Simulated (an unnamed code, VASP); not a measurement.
BaTiO3: VASP beside the unnamed code

File POSCAR:

```
BaTiO3
1.0
    8.1194999200      0.0000000000      0.0000000000
    0.0000000000      4.0597499600      0.0000000000
    0.0000000000      0.0000000000      4.0597499600
Ba Ti O
2 2 6
Direct
    0.2500000000      0.5000000000      0.5000000000
    0.7500000000      0.5000000000      0.5000000000
    0.0000000000      0.0000000000      0.0000000000
    0.5000000000      0.0000000000      0.0000000000
    0.2500000000      0.0000000000      0.0000000000
    0.7500000000      0.0000000000      0.0000000000
    0.0000000000      0.5000000000      0.0000000000
    0.5000000000      0.5000000000      0.0000000000
    0.0000000000      0.0000000000      0.5000000000
    0.5000000000      0.0000000000      0.5000000000
```

The input INCAR.step1:

```
SYSTEM = BaTiO3
PREC = Accurate ; ENCUT = 520
ISMEAR = -1 ; SIGMA = 0.1
LREAL = .False. ; LASPH = .True.
NELM = 150 ; ISPIN = 2
MAGMOM = 0 0 0 0 0 0 0 0 0 0 ; LMAXMIX = 4
NBANDS = 55 ; GGA = PE
ALGO = Normal ; EDIFF = 1E-4
LWAVE = .True. ; LCHARG = .False.
```

INCAR.step2

```
SYSTEM = BaTiO3
PREC = Accurate ; ENCUT = 520
EDIFF = 1E-6 ; ISMEAR = -1
SIGMA = 0.1 ; LREAL = .False.
LASPH = .True. ; NELM = 150
ALGO = Normal ; ISIF = 2
LWAVE = .False. ; LCHARG = .False.
ISPIN = 2 ; MAGMOM = 0 0 0 0 0 0 0 0 0 0
LORBIT = 11 ; LMAXMIX = 4
METAGGA = R2SCAN ; LMIXTAU = .True.
NBANDS = 55 ; ISTART = 1
```

File KPOINTS:

```
regular mesh
0
Gamma
  3 6 6
  0 0 0
```

Input for the unnamed code:

```yaml
crystal:
  lattice:
    - [8.11949992, 0.0, 0.0]
    - [0.0, 4.05974996, 0.0]
    - [0.0, 0.0, 4.05974996]
  atoms:
    - { symbol: Ba, position: [0.25, 0.5, 0.5] }
    - { symbol: Ba, position: [0.75, 0.5, 0.5] }
    - { symbol: Ti, position: [0.0, 0.0, 0.0] }
    - { symbol: Ti, position: [0.5, 0.0, 0.0] }
    - { symbol: O, position: [0.25, 0.0, 0.0] }
    - { symbol: O, position: [0.75, 0.0, 0.0] }
    - { symbol: O, position: [0.0, 0.5, 0.0] }
    - { symbol: O, position: [0.5, 0.5, 0.0] }
    - { symbol: O, position: [0.0, 0.0, 0.5] }
    - { symbol: O, position: [0.5, 0.0, 0.5] }
kpoints:
  mp_grid: { grid: [3, 6, 6], shift: [0, 0, 0] }
  band_path:
    path:
      - [0.0, 0.0, 0.0]
      - [0.0, 0.5, 0.0]
      - [1.0, 0.5, 0.0]
      - [0.0, 0.0, 0.0]
      - [1.0, 0.5, 0.5]
      - [0.0, 0.5, 0.0]
      - [1.0, 0.5, 0.5]
      - [1.0, 0.5, 0.0]
    npoints: 8
magnetization:
  spin_polarized: true
scf:
  occupations: { method: fermi_dirac }
  lower_state_search: "off"
  max_iter: 200
hamiltonian:
  pseudopotentials: { kind: paw }
  xc: r2scan
basis:
  ecutwfc: 500
  fft_grid_basis: typed
output:
  forces: true
  stress: true
  eigenvalues: true
  bader: true
  populations: true
  elf: true
  write_potential: true
  volumetric_format: npy
  dos:
    e_range: [-12, 8]
    de: 0.05
    projected: { site_lists: { Ba: [Ba], O: [O], Ti: [Ti] } }
checkpoint:
  read: saved_state
```

Alike in both runs: task single point; functional r2SCAN; k mesh 3 × 6 × 6; collinear spin.

|  | VASP | unnamed code |
| --- | --- | --- |
| version | VASP 6.6.1 | unnamed code |
| potentials or method | VASP PAW PBE potentials, release 64 (Ba_sv, Ti_sv, O) | PAW plane waves |
| plane-wave cutoff (eV) | 520 | 500 |
| occupations | fermi-dirac, width 0.1 eV | fermi-dirac |
| valence electrons in the cell | 80 | 80 |

VASP gave:

- pressure (GPa): -6.3

**Question.** What did the unnamed code give for the same quantities?

**Answer.** Pressure (GPa): -7.9.

VASP's potentials were made for PBE, not for r2SCAN. The unnamed code's warnings: no starting moments.

Spin-orbit coupling is off throughout.
